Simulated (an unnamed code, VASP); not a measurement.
## PdBr: VASP beside the unnamed code

```
Pd Br
1.0
     5.89685    0.00000    0.00000
     0.00000    5.89685    0.00000
     0.00000    0.00000    5.89685
Pd Br
4 4
Direct
  0.03052 0.03052 0.03052
  0.46948 0.96948 0.53052
  0.53052 0.46948 0.96948
  0.96948 0.53052 0.46948
  0.76888 0.76888 0.76888
  0.73112 0.23112 0.26888
  0.26888 0.73112 0.23112
  0.23112 0.26888 0.73112
```

Alike in both runs: functional PBE; k mesh 6 × 6 × 6; occupations gaussian, width 0.1 eV; no spin polarisation.

The unnamed code relaxed the structure, and its values are those at the end. VASP's run is a single point on that final structure, the one shown.

|  | VASP | unnamed code |
| --- | --- | --- |
| version | VASP 6.6.1 | unnamed code |
| potentials or method | VASP PAW PBE potentials, release 64 (Pd, Br) | scalar-relativistic, plane waves, PAW |
| plane-wave cutoff (eV) | 500 | 420 |
| valence electrons in the cell | 68 | 100 |

|  | VASP | unnamed code | unnamed code less VASP |
| --- | --- | --- | --- |
| gap on the k mesh at the Fermi level (eV) | none | none | - |
| pressure (GPa) | 0.0 | 0.0 | 0.00 |

A gap of «none» marks a metal or a gap that the smearing closes. The functional is the same, so the differences come from potentials, cutoffs and numerics. VASP's potentials hold 68 valence electrons a cell and the unnamed code's 100, so a difference there can come from the potentials and not from the codes.

Run times:

|  | VASP | unnamed code |
| --- | --- | --- |
| wall time | not given | 27 s |
| run on | 1 core | 1 thread |
| processor | Intel Xeon 6975P-C (Granite Rapids) | Intel Xeon 6975P-C (Granite Rapids) |
| launch command | `mpirun -np 1 vasp_std > vasp.out` | `dft run input.yaml --threads 1 --pin off --max-ram 2560MiB --backend cpu --events-out ev --progress --plain --runs-dir out` |

Each run was timed once on a shared host, so it is rough. The unnamed code's time covers its whole relaxation, of 2 steps. The unnamed code was a development build.
